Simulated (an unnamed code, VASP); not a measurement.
**SnO in VASP and in the unnamed code**

The input INCAR:

```
PREC = Accurate ; ENCUT = 600
EDIFF = 1E-7 ; ISMEAR = 1
SIGMA = 0.01 ; LREAL = False
LASPH = True ; NELM = 60
ALGO = Normal ; ISIF = 3
LWAVE = False ; LCHARG = False
GGA = RP ; IBRION = 2
NSW = 80 ; EDIFFG = -0.01
```

Contents of KPOINTS:

```
regular mesh
0
Gamma
  6 6 6
```

File POSCAR:

```
SnO
1.0
    3.7986000000      0.0000000000      0.0000000000
    0.0000000000      3.7986000000      0.0000000000
    0.0000000000      0.0000000000      4.8408000000
Sn O
2 2
Direct
    0.5000000000      0.0000000000      0.2369000000
    0.0000000000      0.5000000000      0.7631000000
    0.0000000000      0.0000000000      0.0000000000
    0.5000000000      0.5000000000      0.0000000000
```

Input for the unnamed code:

```yaml
crystal:
  lattice:
    - [3.7986, 0.0, 0.0]
    - [0.0, 3.7986, 0.0]
    - [0.0, 0.0, 4.8408]
  atoms:
    - { symbol: Sn, position: [0.5, 0.0, 0.2369] }
    - { symbol: Sn, position: [0.0, 0.5, 0.7631] }
    - { symbol: O, position: [0.0, 0.0, 0.0] }
    - { symbol: O, position: [0.5, 0.5, 0.0] }
kpoints:
  mp_grid:
    grid: [6, 6, 6]
    shift: [0.0, 0.0, 0.0]
hamiltonian:
  xc: rpbe
  dispersion: none
scf:
  occupations:
    method: cold
    width: 0.01
relax:
  cell: {}
```

Alike in both runs: task relaxation of cell and atoms; functional RPBE; k mesh 6 × 6 × 6; no spin polarisation.

```csv
,VASP,unnamed code
version,VASP 6.6.1,unnamed code
potentials or method,"VASP PAW PBE potentials, release 64 (Sn_d, O), cutoff 600 eV","plane waves, PAW"
occupations,"methfessel-paxton of order 1, width 0.01 eV","cold, width 0.01 eV"
valence electrons in the cell,40,40
```

|  | VASP | unnamed code | unnamed code less VASP |
| --- | --- | --- | --- |
| relaxed volume (Å³/atom) | 20.92 | 21.65 | +0.728 |
| relaxed length of the cell vector where the two differ most in proportion (Å) | 5.465 | 5.657 | +0.1923 |

VASP's potentials were made for PBE, not for RPBE.

Noted on VASP's run: the volume moved by over 15 %.
